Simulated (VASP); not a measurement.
Input of a VASP 6.6.1 run:

The input INCAR:

```
PREC = Accurate ; ENCUT = 500
EDIFF = 1E-6 ; ISMEAR = 0
SIGMA = 0.1 ; LREAL = False
LASPH = True ; NELM = 120
ALGO = Normal ; ISIF = 2
LWAVE = False ; LCHARG = False
GGA = PS ; NBANDS = 14
GGA_COMPAT = False
```

KPOINTS

```
regular mesh
0
Gamma
  18 18 18
```

Contents of POSCAR:

```
Rh
1.0
    0.0000000000      1.8900012875      1.8900012875
    1.8900012875      0.0000000000      1.8900012875
    1.8900012875      1.8900012875      0.0000000000
Rh
1
Direct
    0.0000000000      0.0000000000      0.0000000000
```

Potentials or basis: VASP PAW PBE potentials, release 64 (Rh_pv).

Command:

```console
$ cat potpaw_PBE.64/Rh_pv/POTCAR > POTCAR
$ mpirun -np 1 vasp_std > vasp.out
```

(1) Estimate the pressure.

(2) Estimate the band gap on the k mesh.

## Answers

(1) 0.0 GPa.

(2) zero (an odd number of electrons rules out a gap without spin polarisation).

Caveat: the PAW data sets were made with another functional, which shifts forces and pressure a little.

Run time: the PBEsol single point behind this took 21 s of wall time on one MPI rank of Intel Xeon (Emerald Rapids). The host was shared, so the time is rough.
